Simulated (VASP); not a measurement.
Crystal: Ge.

```
CELL_PARAMETERS angstrom
3.66892 2.11825 6.25699
-3.66892 2.11825 6.25699
0.00000 -4.23651 6.25699
ATOMIC_POSITIONS crystal
Ge 0.01019 0.65361 0.01019
Ge 0.01019 0.01019 0.65361
Ge 0.65361 0.01019 0.01019
Ge 0.98981 0.34639 0.98981
Ge 0.34639 0.98981 0.98981
Ge 0.98981 0.98981 0.34639
Ge 0.22118 0.63060 0.22118
Ge 0.22118 0.22118 0.63060
Ge 0.63060 0.22118 0.22118
Ge 0.77882 0.36940 0.77882
Ge 0.36940 0.77882 0.77882
Ge 0.77882 0.77882 0.36940
```

| Quantity | Value |
| --- | --- |
| Program | VASP 6.6.1 |
| Task | relaxation of cell and atoms |
| Functional | PBEsol |
| Potentials or basis | VASP PAW PBE potentials, release 64 (Ge_d) |
| Cutoff | 600 eV |
| k mesh | 3 × 3 × 3 |
| Occupations | gaussian, width 0.1 eV |
| Spin | no spin polarisation |

At the start: pressure 3.7 GPa; volume 24.31 Å³/atom.

Problem. Where does the relaxation end?

Solution. Over 19 steps the energy falls by 73.6 meV/atom and the volume is 24.28 Å³/atom (-0.1 %); space group R-3m (No. 166, to 0.1 Å) before and after.

The path:
| step | energy change (eV) | largest force (eV/Å) | pressure (GPa) | volume (Å³) |
| --- | --- | --- | --- | --- |
| 1 | 0.0000 | 1.0227 | 3.69 | 291.77 |
| 2 | -0.4559 | 0.2483 | -1.40 | 315.96 |
| 3 | -0.4592 | 0.2708 | -1.07 | 313.87 |
| 4 | -0.5724 | 0.2875 | -0.79 | 309.33 |
| 5 | -0.6489 | 0.7292 | 0.49 | 298.74 |
| 6 | -0.6587 | 0.5953 | 0.07 | 301.79 |
| 7 | -0.7439 | 0.3953 | -0.07 | 298.98 |
| 8 | -0.7878 | 0.3546 | 0.04 | 294.51 |
| 9 | -0.8342 | 0.2153 | 0.00 | 293.95 |
| 10 | -0.8469 | 0.1766 | 0.00 | 293.47 |
| 11 | -0.8618 | 0.1278 | -0.04 | 293.33 |
| 12 | -0.8671 | 0.0950 | 0.01 | 293.19 |
| 13 | -0.8764 | 0.0496 | -0.12 | 293.22 |
| 14 | -0.8805 | 0.0511 | -0.30 | 293.24 |
| 15 | -0.8821 | 0.0431 | 0.24 | 289.74 |
| 16 | -0.8831 | 0.0406 | 0.10 | 291.05 |
| 17 | -0.8830 | 0.0414 | -0.07 | 291.47 |
| 18 | -0.8831 | 0.0408 | 0.02 | 291.24 |
| 19 | -0.8837 | 0.0164 | 0.00 | 291.37 |

Final structure:
```
Ge
1.0
     3.55148    2.05045    6.66856
    -3.55148    2.05045    6.66856
     0.00000   -4.10089    6.66856
Ge
12
Direct
  0.02374 0.63491 0.02374
  0.02374 0.02374 0.63491
  0.63491 0.02374 0.02374
  0.97626 0.36509 0.97626
  0.36509 0.97626 0.97626
  0.97626 0.97626 0.36509
  0.23689 0.61816 0.23689
  0.23689 0.23689 0.61816
  0.61816 0.23689 0.23689
  0.76311 0.38184 0.76311
  0.38184 0.76311 0.76311
  0.76311 0.76311 0.38184
```

Caveat: the PAW data sets were made with another functional, which shifts forces and pressure a little.

Timing: the PBEsol cell relaxation behind this (12 atoms in its input) took 45 min on one MPI rank of Intel Xeon Platinum 8559C (Emerald Rapids). Command: `mpirun -np 1 vasp_std > vasp.out`. The host was shared, so the time is rough.
